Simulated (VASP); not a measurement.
# SiC18 in VASP: a series of runs

Runs on SiC18. Level: PBEsol. Tasks: single point.

All numbers are computed with VASP 6.6.1; they aren't measurements. Logs are shortened: lines on timing, memory, paths and dates and some standing lists are left out, and cuts for length are marked.

### 1 The cell of the first run

The cell holds a slab with vacuum, 19 atoms: a = 7.398 Å, b = 7.398 Å, c = 13.000 Å, α = 90.00°, β = 90.00°, γ = 120.00°.

### 2 Single point, PBEsol, collinear spin

INCAR reads:

```
ALGO = Normal
EDIFF = 1E-6
ENCUT = 520
GGA = PS
ISIF = 2
ISMEAR = -1
ISPIN = 2
LASPH = True
LCHARG = False
LORBIT = 11
LREAL = Auto
LWAVE = False
MAGMOM = 0 0 0 0 0 0 0 0 0 0 0 0 0 0 0 0 0 0 1
NBANDS = 57
NELM = 150
PREC = Accurate
SIGMA = 0.05
```

KPOINTS reads:

```
k-points
0
Gamma
  2 2 1
```

POSCAR reads:

```
SiC18
1.0
    7.3980000000      0.0000000000      0.0000000000
   -3.6990000000      6.4068560000      0.0000000000
    0.0000000000      0.0000000000     13.0000000000
C Si
18 1
Direct
   -0.0014655725     -0.0014364938      0.0770070091
    0.2207107296      0.1104704936      0.0761121664
   -0.0004525772      0.3316454811      0.0791275157
    0.2235860612      0.4456351333      0.0774795417
    0.0005722304      0.6686530392      0.0774670916
    0.2218444378      0.7781154527      0.0733266011
    0.3316271060     -0.0004550068      0.0733634847
    0.5530457127      0.1093142356      0.0733324173
    0.3326232951      0.3326536596      0.0770058389
    0.5534946367      0.4435990110      0.0770076365
    0.3330497446      0.6669074021      0.0733276499
    0.5544802421      0.7766892064      0.0733551589
    0.6642494346     -0.0018943764      0.0733257908
    0.8855359325      0.1075973651      0.0775005890
    0.6625412933      0.3306063623      0.0775037910
    0.8865859966      0.4446197947      0.0791076655
    0.6654039224      0.6657748973      0.0760991207
    0.8875894441      0.7776900990      0.0769916651
    0.9425226302      0.3876908440      0.2307904661
```

Potentials or basis: VASP PAW PBE potentials, release 64 (C, Si).

Launch:

```bash
cat potpaw_PBE.64/C/POTCAR potpaw_PBE.64/Si/POTCAR > POTCAR
mpirun -np 1 vasp_std > vasp.out
```

OUTCAR:

```text
EDIFF = 1E-6
   ENCUT = 520
   GGA = PS
   ISIF = 2
   ISMEAR = -1
   ISPIN = 2
   LASPH = True
   LORBIT = 11
   LREAL = Auto
   NELM = 150
   PREC = Accurate

 ion  position               nearest neighbor table
   1  0.999  0.999  0.077-  18 1.42  14 1.42   2 1.42
   2  0.221  0.110  0.076-   7 1.42   1 1.42   9 1.42
   3  1.000  0.332  0.079-   4 1.44  14 1.44  16 1.45  19 2.10
   4  0.224  0.446  0.077-  11 1.42   9 1.42   3 1.44
   5  0.001  0.669  0.077-   6 1.42  18 1.42  16 1.44
   6  0.222  0.778  0.073-   7 1.42   5 1.42  11 1.42
   7  0.332  1.000  0.073-   8 1.42   6 1.42   2 1.42
   8  0.553  0.109  0.073-   7 1.42  15 1.42  13 1.42
   9  0.333  0.333  0.077-  10 1.42   4 1.42   2 1.42
  10  0.553  0.444  0.077-   9 1.42  15 1.42  17 1.42
  11  0.333  0.667  0.073-  12 1.42   4 1.42   6 1.42
  12  0.554  0.777  0.073-  13 1.42  11 1.42  17 1.42
  13  0.664  0.998  0.073-  12 1.42  14 1.42   8 1.42
  14  0.886  0.108  0.078-  13 1.42   1 1.42   3 1.44
  15  0.663  0.331  0.078-   8 1.42  10 1.42  16 1.44
  16  0.887  0.445  0.079-   5 1.44  15 1.44   3 1.45  19 2.10
  17  0.665  0.666  0.076-  12 1.42  10 1.42  18 1.42
  18  0.888  0.778  0.077-   1 1.42   5 1.42  17 1.42
  19  0.943  0.388  0.231-  16 2.10   3 2.10

  LATTYP: Found a hexagonal cell.
 ALAT       =     7.3980000000
 C/A-ratio  =     1.7572316842

  Lattice vectors:

 A1 = (   7.3980000000,   0.0000000000,   0.0000000000)
 A2 = (  -3.6990000000,   6.4068560000,   0.0000000000)
 A3 = (   0.0000000000,   0.0000000000,  13.0000000000)

Analysis of symmetry for initial positions (statically):
=====================================================================
 Subroutine PRICEL returns:
 Original cell was already a primitive cell.

 Routine SETGRP: Setting up the symmetry group for a
 hexagonal supercell.

 Subroutine GETGRP returns: Found  1 space group operations
 (whereof  1 operations were pure point group operations)
 out of a pool of 24 trial point group operations.

The static configuration has the point symmetry C_1 .

Analysis of symmetry for dynamics (positions and initial velocities):
=====================================================================
 Subroutine PRICEL returns:
 Original cell was already a primitive cell.

 Routine SETGRP: Setting up the symmetry group for a
 hexagonal supercell.

 Subroutine GETGRP returns: Found  1 space group operations
 (whereof  1 operations were pure point group operations)
 out of a pool of 24 trial point group operations.

The dynamic configuration has the point symmetry C_1 .

Analysis of structural, dynamic, and magnetic symmetry:
=====================================================================
 Subroutine PRICEL returns:
 Original cell was already a primitive cell.

 Routine SETGRP: Setting up the symmetry group for a
 hexagonal supercell.

 Subroutine GETGRP returns: Found  1 space group operations
 (whereof  1 operations were pure point group operations)
 out of a pool of 24 trial point group operations.

The overall configuration has the point symmetry C_1 .

 Subroutine INISYM returns: Found  1 space group operations
 (whereof  1 operations are pure point group operations),
 and found     1 'primitive' translations

----------------------------------------------------------------------------------------

                                     Primitive cell

  volume of cell :     616.1730

  direct lattice vectors                    reciprocal lattice vectors
     7.398000000  0.000000000  0.000000000     0.135171668  0.078041398  0.000000000
    -3.699000000  6.406856000  0.000000000     0.000000000  0.156082796  0.000000000
     0.000000000  0.000000000 13.000000000     0.000000000  0.000000000  0.076923077

[... 63 lines left out ...]

  Shift w.r.t. Gamma in fractional coordinates (k-lattice)
     0.000000000  0.000000000  0.000000000

 Subroutine IBZKPT returns following result:
 ===========================================

 Found      4 irreducible k-points:

 Following reciprocal coordinates:
            Coordinates               Weight
  0.000000  0.000000  0.000000      1.000000
  0.500000  0.000000  0.000000      1.000000
  0.000000  0.500000  0.000000      1.000000
  0.500000  0.500000  0.000000      1.000000
   k-points           NKPTS =      4   k-points in BZ     NKDIM =      4   number of bands    NBANDS=     57
   number of dos      NEDOS =    301   number of ions     NIONS =     19
   total plane-waves  NPLWV = 307328
   dimension x,y,z NGX =    56 NGY =   56 NGZ =   98
   dimension x,y,z NGXF=   112 NGYF=  112 NGZF=  196
   ions per type =              18   1
   NGX,Y,Z   is equivalent  to a cutoff of  12.58, 12.58, 12.53 a.u.
   NGXF,Y,Z  is equivalent  to a cutoff of  25.17, 25.17, 25.06 a.u.
 SYSTEM =  unknown system
   PREC   = accura    normal or accurate (medium, high low for compatibility)
   ISTART =      0    job   : 0-new  1-cont  2-samecut
   ICHARG =      2    charge: 1-file 2-atom 10-const
   ISPIN  =      2    spin polarized calculation?
   LNONCOLLINEAR =      F non collinear calculations
   LSORBIT =      F    spin-orbit coupling
   LASPH  =      T    aspherical Exc in radial PAW
   ENCUT  =  520.0 eV  38.22 Ry    6.18 a.u.  13.76 13.76 24.17*2*pi/ulx,y,z
   NELM   =    150;   NELMIN=  2; NELMDL= -5     # of ELM steps
   EDIFF  = 0.1E-05   stopping-criterion for ELM
   LREAL  =      T    real-space projection
   EDIFFG = 0.1E-04   stopping-criterion for IOM
   NSW    =      0    number of steps for IOM
[... 5 lines left out ...]
   TEBEG  =    0.0;   TEEND  =   0.0 temperature during run
   PSTRESS=    0.0 pullay stress
   NELECT =      76.0000    total number of electrons
   NUPDOWN=      -1.0000    fix difference up-down
   EMIN   =  10.00;   EMAX   =-10.00  energy-range for DOS
   EFERMI =   0.00;   METHOD = LEGACY
   ISMEAR =    -1;   SIGMA  =   0.05  broadening in eV -4-tet -1-fermi 0-gaus
   EFERMI_NEDOS =   21; number of points for ismear=-14 and -15
   IALGO  =     38    algorithm
   IMIX   =      4    mixing-type and parameters
     AMIX     =   0.40;   BMIX     =  1.00
     AMIX_MAG =   1.60;   BMIX_MAG =  1.00
  volume/ion in A,a.u.               =      32.43       218.85
  Fermi-wavevector in a.u.,A,eV,Ry     =   0.814914  1.539964  9.035424  0.664085
  Thomas-Fermi vector in A             =   1.924907
   LORBIT       =     11    0 simple, 1 ext, 2 COOP (PROOUT), +10 PAW based schemes
   GGA     = PS    functional components
   LHFCALC =     F    Hartree Fock is set to
   AEXX    =    0.0000 exact exchange contribution
   IVDW    =     0    specifies the selected vdW correction
   LEPSILON=     F    determine dielectric tensor
   LRPA    =     F    only Hartree local field effects (RPA)
 spin polarized calculation
  energy-cutoff  :      520.00
  volume of cell :      616.17
 maximum number of plane-waves:     16651
 NGX is ok and might be reduce to    56

 number of electron      76.0000005 magnetization       0.9395891

 Free energy of the ion-electron system (eV)
  ---------------------------------------------------
  ext. energy  EPLUGINS =         0.00000000
  ---------------------------------------------------
  free energy    TOTEN  =      -175.31751971 eV

  energy without entropy =     -175.29173070  energy(sigma->0) =     -175.30462521

 E-fermi :  -1.2204     XC(G=0):  -3.7704

 val. band max:       -1.5334639880   @ k =   0.5000   0.5000   0.0000
 cond. band min:      -1.2029732206   @ k =   0.5000   0.0000   0.0000
 fundamental gap:      0.3304907674
 Fermi energy:        -1.2204038364

 spin component 1

 k-point     1 :       0.0000    0.0000    0.0000
  band No.  band energies     occupation
      1     -21.2746      1.00000
      2     -19.0856      1.00000
      3     -18.6622      1.00000
      4     -18.5930      1.00000
      5     -18.5235      1.00000
      6     -18.4470      1.00000
[... 201 lines left out ...]
     49       3.6419      0.00000
     50       4.1929      0.00000
 Fermi energy:        -1.2204038364

 spin component 2

 k-point     1 :       0.0000    0.0000    0.0000
  band No.  band energies     occupation
      1     -21.2553      1.00000
      2     -19.0596      1.00000
      3     -18.6556      1.00000
      4     -18.5703      1.00000
      5     -18.5131      1.00000
      6     -18.4266      1.00000
[... 201 lines left out ...]
     49       3.7948      0.00000
     50       4.2556      0.00000
 [bands above 50 left out]

------------------------ aborting loop because EDIFF is reached ----------------------------------------

  FORCE on cell =-STRESS in cart. coord.  units (eV):
  Direction    XX          YY          ZZ          XY          YZ          ZX
  --------------------------------------------------------------------------------------
  -------------------------------------------------------------------------------------
  Total        1.2448588      2.5485377     -0.0859193      1.1139786      0.0037692      0.0076092
  in kB        3.2368908      6.6267257     -0.2234079      2.8965752      0.0098008      0.0197854
  external PRESSURE =       3.2134029 kB  Pullay stress =       0.0000000 kB

 VOLUME and BASIS-vectors are now :
 -----------------------------------------------------------------------------
  energy-cutoff  :      520.00
  volume of cell :      616.17
      direct lattice vectors                 reciprocal lattice vectors
     7.398000000  0.000000000  0.000000000     0.135171668  0.078041398  0.000000000
    -3.699000000  6.406856000  0.000000000     0.000000000  0.156082796  0.000000000
     0.000000000  0.000000000 13.000000000     0.000000000  0.000000000  0.076923077

 POSITION                                       TOTAL-FORCE (eV/Angst)
 -----------------------------------------------------------------------------------
      3.69347      6.39765      1.00109         0.000245      0.000875     -0.003122
      1.22419      0.70777      0.98946        -0.007627     -0.003594      0.001232
      6.16790      2.12480      1.02866         0.014697     -0.000059      0.000444
      0.00569      2.85512      1.00723        -0.003436      0.004903     -0.000503
     -2.46911      4.28396      1.00707        -0.000444      0.000264     -0.001360
     -1.23704      4.98527      0.95325         0.005213     -0.001556      0.002868
[... 11 lines left out ...]
      3.68971      4.98255      1.00089        -0.003463      0.000103     -0.001270
      5.53871      2.48388      3.00028         0.001516     -0.000755      0.002075
 -----------------------------------------------------------------------------------
    total drift:                               -0.010901     -0.004190      0.014278

  FREE ENERGIE OF THE ION-ELECTRON SYSTEM (eV)
  ---------------------------------------------------
  free  energy   TOTEN  =      -175.3175197073 eV

  energy  without entropy=     -175.2917307045  energy(sigma->0) =     -175.30462521

 total charge

# of ion       s       p       d       tot
------------------------------------------
    1        0.857   1.796   0.000   2.652
    2        0.857   1.783   0.000   2.640
    3        0.853   1.789   0.000   2.641
    4        0.858   1.776   0.000   2.634
    5        0.858   1.776   0.000   2.634
    6        0.857   1.794   0.000   2.650
[... 11 lines left out ...]
   18        0.857   1.796   0.000   2.652
   19        0.938   0.610   0.000   1.548
--------------------------------------------------
tot         16.358  32.801   0.000  49.159

 magnetization (x)

# of ion       s       p       d       tot
------------------------------------------
    1        0.000   0.004   0.000   0.004
    2        0.000   0.010   0.000   0.010
    3       -0.000   0.000   0.000   0.000
    4        0.001  -0.003   0.000  -0.003
    5        0.001  -0.003   0.000  -0.003
    6        0.001   0.014   0.000   0.015
[... 11 lines left out ...]
   18        0.000   0.004   0.000   0.004
   19        0.007   0.245   0.000   0.251
--------------------------------------------------
tot          0.013   0.318   0.000   0.332
```

Run time: 14 min. Hardware: 1 thread of Intel Xeon 8259CL, shared host; peak memory 0.94 GiB.

What came out:

- Free energy: -175.3175 eV
- Largest force: 0.015 eV/Å
- Net moment: 0.94 μB per cell
- Site moments: C +0.00, +0.01, -0.00 (each value once); Si +0.25 μB
- Valence electrons inside the program's atomic spheres: C 2.65, 2.64, 2.63 (each value once); Si 1.55

Forces in eV/Å, atoms in the order of the input:
```
C    0.000  0.001 -0.003
C   -0.008 -0.004  0.001
C    0.015  0.000  0.000
C   -0.003  0.005 -0.001
C    0.000  0.000 -0.001
C    0.005 -0.002  0.003
C    0.007  0.000  0.002
C    0.001  0.001  0.004
C   -0.004 -0.001 -0.002
C    0.000  0.002  0.000
C    0.000  0.001 -0.005
C   -0.003 -0.005  0.002
C   -0.001 -0.003  0.001
C    0.003  0.002 -0.003
C   -0.003  0.001  0.002
C   -0.005  0.006 -0.003
C   -0.002 -0.005  0.001
C   -0.003  0.000 -0.001
Si   0.002 -0.001  0.002
```

Levels at points of the mesh, in eV from the Fermi level:
Spin up:
```tsv
k point	band 34	band 35	band 36	band 37	band 38	band 39	band 40	band 41	band 42	band 43
(0.00, 0.00, 0.00)	-3.44	-3.41	-1.28	-0.95	-0.63	-0.51	0.14	1.04	2.65	3.08
(0.50, 0.00, 0.00)	-3.47	-3.24	-3.11	-2.79	-0.40	0.02	1.39	1.62	2.03	2.13
(0.00, 0.50, 0.00)	-3.47	-3.24	-3.11	-2.79	-0.40	0.02	1.39	1.62	2.03	2.13
(0.50, 0.50, 0.00)	-3.41	-3.25	-3.08	-2.79	-0.31	0.28	0.67	1.89	2.02	2.20
```
Spin down:
| k point | band 33 | band 34 | band 35 | band 36 | band 37 | band 38 | band 39 | band 40 | band 41 | band 42 |
| --- | --- | --- | --- | --- | --- | --- | --- | --- | --- | --- |
| (0.00, 0.00, 0.00) | -4.00 | -3.43 | -3.40 | -1.15 | -0.91 | -0.46 | -0.45 | 1.06 | 1.35 | 2.86 |
| (0.50, 0.00, 0.00) | -3.57 | -3.31 | -3.18 | -3.06 | -2.76 | 0.14 | 0.54 | 1.46 | 1.87 | 2.06 |
| (0.00, 0.50, 0.00) | -3.57 | -3.31 | -3.18 | -3.06 | -2.76 | 0.14 | 0.54 | 1.46 | 1.87 | 2.06 |
| (0.50, 0.50, 0.00) | -3.77 | -3.27 | -3.23 | -3.01 | -2.76 | 0.57 | 0.58 | 0.72 | 1.92 | 2.15 |

Caveat: the k points lie up to 0.49 Å⁻¹ apart; a moment this small can come from the mesh or the smearing; there is no dipole correction, which matters where the two faces differ; the PAW data sets were made with another functional, which shifts forces and pressure a little.

### 3 Single point, PBEsol, collinear spin

INCAR reads:

```
SYSTEM = SiC18
PREC     = Accurate       ! precision mode
ENCUT    = 520            ! plane-wave cutoff, eV
EDIFF    = 1E-6           ! SCF threshold, eV
ISMEAR   = -1             ! smearing method
SIGMA    = 0.05           ! smearing width, eV
LREAL    = Auto         
LASPH    = .TRUE.         ! aspherical terms in the spheres
NELM     = 150            ! most SCF steps
ALGO     = Normal         ! electronic algorithm
ISIF     = 2              ! what is computed and relaxed
LWAVE    = .FALSE.        ! write WAVECAR
LCHARG   = .TRUE.         ! write CHGCAR
ISPIN    = 2              ! spin polarisation
MAGMOM   = 0 0 0 0 0 0 0 0 0 0 0 0 0 0 0 0 0 0 0.18 ! initial moments
LORBIT   = 11             ! projections on sites
GGA      = PS             ! functional
LELF     = .TRUE.         ! ELF
LVHAR    = .TRUE.       
NBANDS   = 57             ! bands
```

KPOINTS reads:

```
regular mesh
0
G
  2 2 1
  0 0 0
```

POSCAR reads:

```
SiC18
1.0
    7.3980000000      0.0000000000      0.0000000000
   -3.6990000000      6.4068560000      0.0000000000
    0.0000000000      0.0000000000     13.0000000000
C Si
18 1
Direct
   -0.0014655791     -0.0014364300      0.0770070000
    0.2207108163      0.1104705647      0.0761121538
   -0.0004525917      0.3316455060      0.0791275385
    0.2235860076      0.4456351134      0.0774795385
    0.0005722823      0.6686530804      0.0774670769
    0.2218444522      0.7781155063      0.0733266154
    0.3316270646     -0.0004549814      0.0733634615
    0.5530457702      0.1093143033      0.0733323846
    0.3326232539      0.3326536448      0.0770058462
    0.5534946945      0.4435990133      0.0770076154
    0.3330498323      0.6669074504      0.0733276154
    0.5544801880      0.7766892217      0.0733551538
    0.6642494863     -0.0018943769      0.0733257692
    0.8855359225      0.1075973925      0.0775006154
    0.6625413259      0.3306063067      0.0775037692
    0.8865860531      0.4446197948      0.0791076923
    0.6654039478      0.6657749136      0.0760991538
    0.8875894027      0.7776900246      0.0769916923
    0.9425226001      0.3876907800      0.2307904615
```

Potentials or basis: VASP PAW PBE potentials, release 64 (C, Si).

Launch:

```bash
cat potpaw_PBE.64/C/POTCAR potpaw_PBE.64/Si/POTCAR > POTCAR
mpirun -np 1 vasp_std > vasp.out
```

Run time: 17 min. Hardware: 1 thread of Intel Xeon 8259CL, shared host; peak memory 0.95 GiB.

It converged, with:

```
Free energy                                           : -175.3175 eV
Largest force                                         : 0.015 eV/Å
Net moment                                            : 0.94 μB per cell
Site moments                                          : C +0.00, +0.01, -0.00 (each value once); Si +0.25 μB
Valence electrons inside the program's atomic spheres : C 2.65, 2.64, 2.63 (each value once); Si 1.55
```

Forces on the atoms (eV/Å):
```
C    0.000  0.001 -0.003
C   -0.008 -0.004  0.001
C    0.015  0.000  0.000
C   -0.003  0.005  0.000
C    0.000  0.000 -0.001
C    0.005 -0.002  0.003
C    0.007  0.000  0.002
C    0.001  0.001  0.004
C   -0.004  0.000 -0.002
C    0.000  0.002  0.000
C    0.000  0.001 -0.005
C   -0.003 -0.005  0.002
C   -0.001 -0.003  0.001
C    0.003  0.002 -0.003
C   -0.003  0.001  0.002
C   -0.005  0.006 -0.003
C   -0.002 -0.005  0.001
C   -0.003  0.000 -0.001
Si   0.002 -0.001  0.002
```

Levels at points of the mesh, in eV from the Fermi level:
Spin up:
| k point | band 35 | band 36 | band 37 | band 38 | band 39 | band 40 | band 41 | band 42 |
| --- | --- | --- | --- | --- | --- | --- | --- | --- |
| (0.00, 0.00, 0.00) | -3.41 | -1.28 | -0.95 | -0.63 | -0.51 | 0.14 | 1.04 | 2.65 |
| (0.50, 0.00, 0.00) | -3.24 | -3.11 | -2.79 | -0.40 | 0.02 | 1.39 | 1.62 | 2.03 |
| (0.00, 0.50, 0.00) | -3.24 | -3.11 | -2.79 | -0.40 | 0.02 | 1.39 | 1.62 | 2.03 |
| (0.50, 0.50, 0.00) | -3.25 | -3.08 | -2.79 | -0.31 | 0.28 | 0.67 | 1.89 | 2.02 |
Spin down:
```tsv
k point	band 33	band 34	band 35	band 36	band 37	band 38	band 39	band 40	band 41	band 42
(0.00, 0.00, 0.00)	-4.00	-3.43	-3.40	-1.15	-0.91	-0.46	-0.45	1.06	1.35	2.86
(0.50, 0.00, 0.00)	-3.57	-3.31	-3.18	-3.06	-2.76	0.14	0.54	1.46	1.87	2.06
(0.00, 0.50, 0.00)	-3.57	-3.31	-3.18	-3.06	-2.76	0.14	0.54	1.46	1.87	2.06
(0.50, 0.50, 0.00)	-3.77	-3.27	-3.23	-3.01	-2.76	0.57	0.58	0.72	1.92	2.15
```

Caveat: the k points lie up to 0.49 Å⁻¹ apart; a moment this small can come from the mesh or the smearing; there is no dipole correction, which matters where the two faces differ; the PAW data sets were made with another functional, which shifts forces and pressure a little.
